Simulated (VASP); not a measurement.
Runs of VASP 6.6.1 on Hg. The structure is that of space group I4/mmm (No. 139), or close to it. The cells are those of the table. 

| level | potentials or basis | cell | gap on the mesh (eV) | pressure (GPa) |
| --- | --- | --- | --- | --- |
| PBE | VASP PAW PBE potentials, release 64 (Hg) | a = 3.309 Å, angles 105.2, 105.2, 118.4°, 1 atom | none | 1.1 |
| PBE | VASP PAW PBE potentials, release 64 (Hg) | a = 3.381 Å, angles 105.6, 105.6, 117.5°, 1 atom | none | 0.1 |
| LDA | VASP PAW LDA potentials, release 64 (Hg) | a = 3.586 Å, angles 106.0, 106.0, 116.8°, 1 atom | none | -4.1 |
| PBE | VASP PAW PBE potentials, release 64 (Hg) | a = 3.463 Å, angles 103.9, 103.9, 121.3°, 1 atom | none | (a) |
| PBE | VASP PAW PBE potentials, release 64 (Hg) | a = 3.524 Å, angles 105.6, 105.6, 117.5°, 1 atom | none | -0.4 |
| PBE | VASP PAW PBE potentials, release 64 (Hg) | a = 3.497 Å, angles 105.3, 105.3, 118.3°, 1 atom | none | (b) |

Alike in all rows: task single point; no spin polarisation; k mesh 16 × 16 × 16; cutoff (eV) 520; smearing gaussian 0.1 eV.

Task: Fill in the values left out.

Result: (a) -0.1; (b) -0.3.

Caveats: spin-orbit coupling is left out, which moves the levels of the heavy elements; the cell stands under tension (at least some runs).

A k mesh can miss the band edges, and the runs leave out spin-orbit coupling on Hg.

A gap of «none» marks levels without a gap at the run's occupations.

Wall-clock times: PBE single point (5 runs), 84 s to 2.1 min each; LDA single point, 2.3 min. They ran on one MPI rank of Intel Xeon Platinum 8259CL (Skylake/Cascade Lake). Launch command: `mpirun -np 1 vasp_std > vasp.out`. This isn't a like-for-like benchmark. The hosts were shared, so the times are rough.
